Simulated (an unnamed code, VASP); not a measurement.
## MoSe in VASP and in the unnamed code

The input POSCAR:

```
MoSe
1.0
    0.0000000000      2.7931809690      2.7931809690
    2.7931809690      0.0000000000      2.7931809690
    2.7931809690      2.7931809690      0.0000000000
Mo Se
1 1
Direct
    0.0000000000      0.0000000000      0.0000000000
    0.2500000000      0.2500000000      0.2500000000
```

File INCAR.step1:

```
PREC = Accurate ; ENCUT = 520
ISMEAR = 0 ; SIGMA = 0.05
LREAL = False ; LASPH = True
NELM = 150 ; ISPIN = 2
MAGMOM = 1.01 0 ; LMAXMIX = 4
NBANDS = 21 ; GGA = PE
ALGO = Normal ; EDIFF = 1E-4
LWAVE = True ; LCHARG = False
```

Contents of INCAR.step2:

```
PREC = Accurate ; ENCUT = 520
EDIFF = 1E-6 ; ISMEAR = 0
SIGMA = 0.05 ; LREAL = False
LASPH = True ; NELM = 150
ALGO = Normal ; ISIF = 2
LWAVE = False ; LCHARG = False
ISPIN = 2 ; MAGMOM = 1.01 0
LORBIT = 11 ; LMAXMIX = 4
METAGGA = R2SCAN ; LMIXTAU = True
NBANDS = 21 ; ISTART = 1
```

Contents of KPOINTS:

```
regular mesh
0
Gamma
  10 10 10
```

Input for the unnamed code:

```yaml
crystal:
  lattice:
    - [0.0, 2.793180969, 2.793180969]
    - [2.793180969, 0.0, 2.793180969]
    - [2.793180969, 2.793180969, 0.0]
  atoms:
    - { symbol: Mo, position: [0.0, 0.0, 0.0], spin: 1.01 }
    - { symbol: Se, position: [0.25, 0.25, 0.25] }
basis:
  ecutwfc: 500
  ecutrho_ratio: 4
kpoints:
  mp_grid: { grid: [10, 10, 10] }
hamiltonian:
  xc: r2scan
scf:
  occupations: { method: gaussian, width: 0.05 }
output:
  forces: true
  stress: true
  eigenvalues: true
  populations: true
magnetization:
  spin_polarized: true
```

Alike in both runs: task single point; functional r2SCAN; k mesh 10 × 10 × 10; occupations gaussian, width 0.05 eV; collinear spin.

```csv
,VASP,unnamed code
version,VASP 6.6.1,unnamed code
potentials or method,"VASP PAW PBE potentials, release 64 (Mo_sv, Se)","scalar-relativistic, plane waves, PAW"
plane-wave cutoff (eV),520,500
valence electrons in the cell,20,30
```

```tsv
	VASP	unnamed code	unnamed code less VASP
gap on the k mesh at the Fermi level (eV)	none	none	-
pressure (GPa)	5.0	4.8	-0.16
net moment per atom (μB)	0.64	0.64	+0.001
size of the moment on the site where the two differ most (μB)	1.16	0.90	-0.258
```

VASP's potentials were made for PBE, not for r2SCAN. Site moments also hang on the region over which each program counts them. A gap of «none» marks a metal or a gap that the smearing closes. VASP's potentials hold 20 valence electrons a cell and the unnamed code's 30, so a difference there can come from the potentials and not from the codes. The unnamed code's warnings: stability check not made.

Time and hardware:

|  | VASP | unnamed code |
| --- | --- | --- |
| wall time | not given | 14 s |
| run on | 1 core | 2 threads |
| processor | AMD EPYC 7R13 (Zen 3) | Arm Neoverse V2 |
| launch command | `mpirun -np 1 vasp_std > vasp.out` | `dft run input.yaml --threads 2 --pin off --max-ram 2662MiB --backend cpu --events-out ev --progress --plain --runs-dir out` |

Each run was timed once on a shared host, so it is rough. A run may also have computed things that aren't shown. The unnamed code was a development build.
